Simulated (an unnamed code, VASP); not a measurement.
**Two plane-wave programs on Cu**

The input INCAR:

```
PREC     = Accurate       # precision mode
ENCUT    = 700            # plane-wave cutoff, eV
EDIFF    = 1E-6           # SCF threshold, eV
ISMEAR   = 0              # smearing method
SIGMA    = 0.1            # smearing width, eV
LREAL    = F              # projectors in reciprocal space
LASPH    = T              # aspherical terms in the spheres
NELM     = 120            # most SCF steps
ALGO     = Normal         # electronic algorithm
ISIF     = 2              # what is computed and relaxed
LWAVE    = F              # write WAVECAR
LCHARG   = T              # write CHGCAR
LELF     = T              # ELF
LVHAR    = T            
NBANDS   = 16             # bands
GGA_COMPAT= F
```

The input KPOINTS:

```
Automatic mesh
0
Gamma
  20 20 20
```

POSCAR

```
Cu
1.0
    0.0000000000      1.7412081153      1.7412081153
    1.7412081153      0.0000000000      1.7412081153
    1.7412081153      1.7412081153      0.0000000000
Cu
1
Direct
    0.0000000000      0.0000000000      0.0000000000
```

Input for the unnamed code:

```yaml
crystal:
  lattice:
    - [0.0, 1.7412081153, 1.7412081153]
    - [1.7412081153, 0.0, 1.7412081153]
    - [1.7412081153, 1.7412081153, 0.0]
  atoms:
    - { symbol: Cu, position: [0.0, 0.0, 0.0] }
basis:
  ecutwfc: 420
kpoints:
  mp_grid: { grid: [20, 20, 20] }
hamiltonian:
  xc: lda
  pseudopotentials: { kind: paw, paw: { folder: soft_1 } }
scf:
  occupations: { method: gaussian, width: 0.1 }
output:
  forces: true
  stress: true
  eigenvalues: true
```

Alike in both runs: task single point; functional LDA; k mesh 20 × 20 × 20; occupations gaussian, width 0.1 eV; no spin polarisation.

```csv
,VASP,unnamed code
version,VASP 6.6.1,unnamed code
potentials or method,"VASP PAW LDA potentials, release 64 (Cu_sv_GW), cutoff 700 eV","scalar-relativistic, plane waves, PAW"
valence electrons in the cell,19,19
```

```tsv
	VASP	unnamed code	unnamed code less VASP
gap on the k mesh at the Fermi level (eV)	none	none	-
pressure (GPa)	1.8	6.2	+4.43
```

LDA's correlation is that of Perdew and Zunger in VASP and of Perdew and Wang (1992) in the unnamed code. A gap of «none» marks a metal or a gap that the smearing closes. One of these differences is far larger than is usual between the two programs; its cause wasn't traced.

Time and hardware:

|  | unnamed code | VASP |
| --- | --- | --- |
| wall time | 0.93 s | not given |
| run on | 4 threads | 1 core |
| processor | AMD EPYC 7R43 (Zen 3) | Intel Xeon Platinum 8488C (Sapphire Rapids) |
| launch command | `dft run input.yaml --threads 4 --pin off --max-ram 10240MiB --backend cpu --events-out ev --progress --plain --runs-dir out` | `mpirun -np 1 vasp_std > vasp.out` |

Each run was timed once on a shared host, so it is rough. A time includes anything else that the run computed. The unnamed code was a development build. These times show the scale of the cost.
